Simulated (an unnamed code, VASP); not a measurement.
## Two plane-wave programs on GeSeO

POSCAR

```
GeSeO
1.0
    3.2470623631      0.0000000000      0.0000000000
   -1.6235311816      2.8120384941      0.0000000000
    0.0000000000      0.0000000000     28.8412363048
Ge O Se
1 1 1
Direct
    0.0000000000      0.0000000000      0.3205328989
    0.3333333333      0.6666666667      0.3506166860
    0.6666666667      0.3333333333      0.2650100067
```

Contents of INCAR.step1:

```
ALGO = Normal ; DIPOL = 0.5 0.5 0.312
EDIFF = 1E-4 ; ENCUT = 520
GGA = PE ; IDIPOL = 3
ISMEAR = -1 ; LASPH = T
LCHARG = F ; LDIPOL = T
LREAL = F ; LWAVE = T
NBANDS = 20 ; NELM = 60
PREC = Accurate ; SIGMA = 0.02
```

Contents of INCAR.step2:

```
ALGO = Normal ; DIPOL = 0.5 0.5 0.312
EDIFF = 1E-6 ; ENCUT = 520
IDIPOL = 3 ; ISIF = 2
ISMEAR = -1 ; ISTART = 1
LASPH = T ; LCHARG = F
LDIPOL = T ; LMIXTAU = T
LREAL = F ; LWAVE = F
METAGGA = R2SCAN ; NBANDS = 20
NELM = 60 ; PREC = Accurate
SIGMA = 0.02
```

File KPOINTS:

```
k-points
0
Gamma
  12 12 1
```

Input for the unnamed code:

```yaml
crystal:
  lattice:
    - [3.2470623631, 0.0, 0.0]
    - [-1.6235311816, 2.8120384941, 0.0]
    - [0.0, 0.0, 28.8412363048]
  atoms:
    - { symbol: Ge, position: [0.0, 0.0, 0.3205328989] }
    - { symbol: O, position: [0.3333333333, 0.6666666667, 0.350616686] }
    - { symbol: Se, position: [0.6666666667, 0.3333333333, 0.2650100067] }
  periodic: [true, true, false]
kpoints:
  mp_grid: { grid: [12, 12, 1] }
  band_path:
    path: [[0.0, 0.0, 0.0], [0.5, 0.0, 0.0], [0.3333333333, 0.3333333333, 0.0]]
    npoints: 1
hamiltonian:
  xc: r2scan
scf:
  occupations: { method: fermi_dirac, width: 0.02 }
  n_extra_bands: 4
output:
  forces: true
  stress: true
  eigenvalues: true
  write_density: true
  write_potential: true
  elf: true
  volumetric_format: npy
```

Alike in both runs: task single point; functional r2SCAN; k mesh 12 × 12 × 1; occupations fermi-dirac, width 0.02 eV; no spin polarisation.

|  | VASP | unnamed code |
| --- | --- | --- |
| version | VASP 6.6.1 | unnamed code |
| potentials or method | VASP PAW PBE potentials, release 64 (Ge_d, O, Se) | plane waves, PAW |
| plane-wave cutoff (eV) | 520 | 500 |
| valence electrons in the cell | 26 | 36 |

|  | VASP | unnamed code | unnamed code less VASP |
| --- | --- | --- | --- |
| rms of the force components (eV/Å) | 0.011 | 0.000 | -0.0105 |

VASP's potentials were made for PBE, not for r2SCAN. Atom by atom the forces differ by 0.011 eV/Å (rms over components). The functional is the same, so the differences come from potentials, cutoffs and numerics. VASP's potentials hold 26 valence electrons a cell and the unnamed code's 36, so a difference there can come from the potentials and not from the codes. The unnamed code's warnings: xc potential rough in thin density.

Cost of the runs:

- unnamed code: 11 s of wall time on 4 threads of an Arm Neoverse V2, started by `dft run input.yaml --threads 4 --pin off --max-ram 5529MiB --backend cpu --events-out ev --progress --plain --runs-dir out`.

Each time is that of a single run on a host shared with other jobs, which can slow it. A run may also have computed things that aren't shown. The unnamed code was a development build.
